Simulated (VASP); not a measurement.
Write the native input for VASP 6.6.1 that does the following.

* Task: single point
* Functional: revPBE
* Potentials or basis: VASP PAW PBE potentials, release 64 (C, La, Si)
* Cutoff: 800 eV
* k mesh: 4 × 4 × 2
* Occupations: methfessel-paxton, width 0.0102 eV
* Spin: no spin polarisation
* Dipole correction: no
* Further INCAR settings: ALGO = Normal; EDIFF = 1e-06; NBANDS = 38

The structure of LaSi2C2 lies in POSCAR:

```
LaSi2C2
1.0
    4.1398480000      0.0000000000      0.0000000000
    0.0000000000      4.1398480000      0.0000000000
    0.0000000000      0.0000000000      8.5831060000
C La Si
4 2 4
Direct
    0.1730000000      0.5000000000      0.2500000000
    0.5000000000      0.8270000000      0.7500000000
    0.8270000000      0.5000000000      0.2500000000
    0.5000000000      0.1730000000      0.7500000000
    0.0000000000      0.0000000000      0.0000000000
    0.0000000000      0.0000000000      0.5000000000
    0.5000000000      0.2260000000      0.2500000000
    0.2260000000      0.5000000000      0.7500000000
    0.5000000000      0.7740000000      0.2500000000
    0.7740000000      0.5000000000      0.7500000000
```

These files were run (other wordings do the same):

INCAR

```
SYSTEM = LaSi2C2
PREC = Accurate
ENCUT = 800
EDIFF = 1E-6
ISMEAR = 1
SIGMA = 0.0102
LREAL = .FALSE.
LASPH = .TRUE.
NELM = 200
ALGO = Normal
ISIF = 2
LWAVE = .FALSE.
LCHARG = .FALSE.
GGA = RE
NBANDS = 38
GGA_COMPAT = .FALSE.
LMAXMIX = 6
```

KPOINTS

```
regular mesh
0
G
  4 4 2
  0 0 0
```

Potentials or basis: VASP PAW PBE potentials, release 64 (C, La, Si).

Run with:

```bash
$ cat potpaw_PBE.64/C/POTCAR potpaw_PBE.64/La/POTCAR potpaw_PBE.64/Si/POTCAR > POTCAR
$ mpirun -np 1 vasp_std > vasp.out
```

Results of the run:

```
Pressure               : 27.1 GPa
Largest force          : 4.299 eV/Å
Band gap on the k mesh : zero (bands 27 and 28 overlap by 1.20 eV)
```

Caveat: the k points lie up to 0.38 Å⁻¹ apart, too coarse for converged energies and pressures of a metal; the PAW data sets were made with another functional, which shifts forces and pressure a little; spin-orbit coupling is left out, which moves the levels of the heavy elements.

Run time: 2.3 min on 1 thread of Intel(R) Xeon(R) Platinum 8259CL CPU @ 2.50GHz (Skylake/Cascade Lake) (shared host), peak memory 0.43 GiB.
